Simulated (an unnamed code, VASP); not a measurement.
# Two plane-wave programs on Be3H2

```
Be H
1.0
     0.00000    3.20755    4.47732
     1.85116    0.00000    4.47732
     1.85116    3.20755    0.00000
Be H
3 2
Direct
  0.16244 0.83756 0.16244
  0.83756 0.16244 0.83756
  0.50000 0.50000 0.50000
  0.88234 0.88234 0.11766
  0.11766 0.11766 0.88234
```

Alike in both runs: functional PBE; k mesh 12 × 12 × 12; occupations gaussian, width 0.1 eV; no spin polarisation.

The unnamed code relaxed the structure, and its values are those at the end. VASP's run is a single point on that final structure, the one shown.

```csv
,VASP,unnamed code
version,VASP 6.6.1,unnamed code
potentials or method,"VASP PAW PBE potentials, release 64 (Be, H)","scalar-relativistic, plane waves, PAW"
plane-wave cutoff (eV),520,420
valence electrons in the cell,8,8
```

VASP gave:

```
gap on the k mesh at the Fermi level (eV) : none
pressure (GPa)                            : 0.0
rms of the force components (eV/Å)        : 0.008
```

**Question.** Estimate the unnamed code's values.

**Answer.** gap on the k mesh at the Fermi level (eV): none; pressure (GPa): 0.0; rms of the force components (eV/Å): 0.000.

A gap of «none» marks a metal or a gap that the smearing closes. The functional is the same, so the differences come from potentials, cutoffs and numerics.

Cost of the runs:

- unnamed code: 50 s of wall time on 1 thread of an Intel Xeon 6975P-C (Granite Rapids), started by `dft run input.yaml --threads 1 --pin off --max-ram 2560MiB --backend cpu --events-out ev --progress --plain --runs-dir out`.

Each run was timed once on a shared host, so it is rough. The unnamed code's time covers its whole relaxation, of 11 steps. The unnamed code was a development build.
